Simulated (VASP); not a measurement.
Input of a VASP 6.6.1 run:

The input INCAR:

```
PREC = Accurate
ENCUT = 520
EDIFF = 1E-6
ISMEAR = -1
SIGMA = 0.01
LREAL = False
LASPH = True
NELM = 120
ALGO = Normal
ISIF = 2
LWAVE = False
LCHARG = False
GGA = PE
NBANDS = 90
GGA_COMPAT = False
```

Contents of KPOINTS:

```
Automatic mesh
0
Gamma
  1 1 1
  0.25 0.25 0.25
```

Contents of POSCAR:

```
Hf4Si4O15
1.0
    6.6465279200      0.0000000000      0.0000000000
    0.0000000000      6.6465279200      0.0000000000
    0.0000000000      0.0000000000      6.0147349600
Hf Si O
4 4 15
Direct
   -0.0070217113      0.0022163452     -0.0021291046
    0.4844663317      0.5014473783      0.5083176599
    0.0009355260      0.5024776906      0.2385315412
    0.4953780439      0.0007053307      0.7535161616
   -0.0365481050      0.5022873657      0.7310850818
    0.4940450171      0.0013646223      0.2534914689
   -0.0049451383      0.0021146379      0.4994928322
    0.5035675830      0.5010417529      0.0067055324
   -0.0063514365      0.8171713209      0.3186905180
    0.5016512441      0.3185840826      0.8221002310
    0.6776834543      0.0015380963      0.0716320840
    0.3104950472      0.0025732232      0.0709732021
    1.1717704482      0.5033882412      0.5655348112
   -0.0066488850      0.1874690086      0.3190897043
    0.5018779790      0.6845896165      0.8234231488
    0.3161852362      0.5000087324      0.1827959182
    0.8101568315      0.0003865176      0.6807272519
   -0.0071777326      0.6841390053      0.9290851612
    0.4946773774      0.1854464489      0.4360672611
   -0.0107750996      0.3185505313      0.9261508673
    0.4944757683      0.8163572117      0.4350156769
    0.1793337836      0.0014595591      0.6815031797
    0.6817052534      0.5009356825      0.1985572112
```

Potentials or basis: VASP PAW PBE potentials, release 64 (Hf_pv, Si, O).

Run with:

```console
$ cat potpaw_PBE.64/Hf_pv/POTCAR potpaw_PBE.64/Si/POTCAR potpaw_PBE.64/O/POTCAR > POTCAR
$ mpirun -np 1 vasp_std > vasp.out
```

Q: Predict the pressure.

A: -4.0 GPa.

Q: Predict the band gap on the k mesh.

A: 3.46 eV.

Q: Predict the largest force.

A: 0.244 eV/Å.

Forces on the atoms (eV/Å):
```
Hf   0.049 -0.021  0.006
Hf  -0.026 -0.039 -0.040
Hf   0.102 -0.025 -0.079
Hf  -0.068  0.075  0.000
Si  -0.035  0.043 -0.079
Si  -0.023  0.020  0.002
Si   0.016 -0.019 -0.003
Si  -0.003 -0.020  0.016
O   -0.010 -0.114 -0.132
O   -0.007 -0.095 -0.117
O    0.122 -0.006 -0.152
O   -0.118 -0.025 -0.119
O    0.108 -0.041 -0.073
O   -0.007  0.108 -0.122
O   -0.022  0.075 -0.143
O   -0.198  0.018  0.142
O   -0.121  0.017  0.143
O   -0.062  0.088  0.033
O    0.012  0.142  0.124
O    0.036 -0.089  0.174
O    0.005 -0.119  0.144
O    0.140  0.012  0.114
O    0.108  0.017  0.160
```

Caveat: spin-orbit coupling is left out, which moves the levels of the heavy elements.

Run time: the PBE single point behind this (23 atoms in its input) took 2.7 min (wall time) on one MPI rank of Intel Xeon 8481C. The host was shared, so the time is rough.
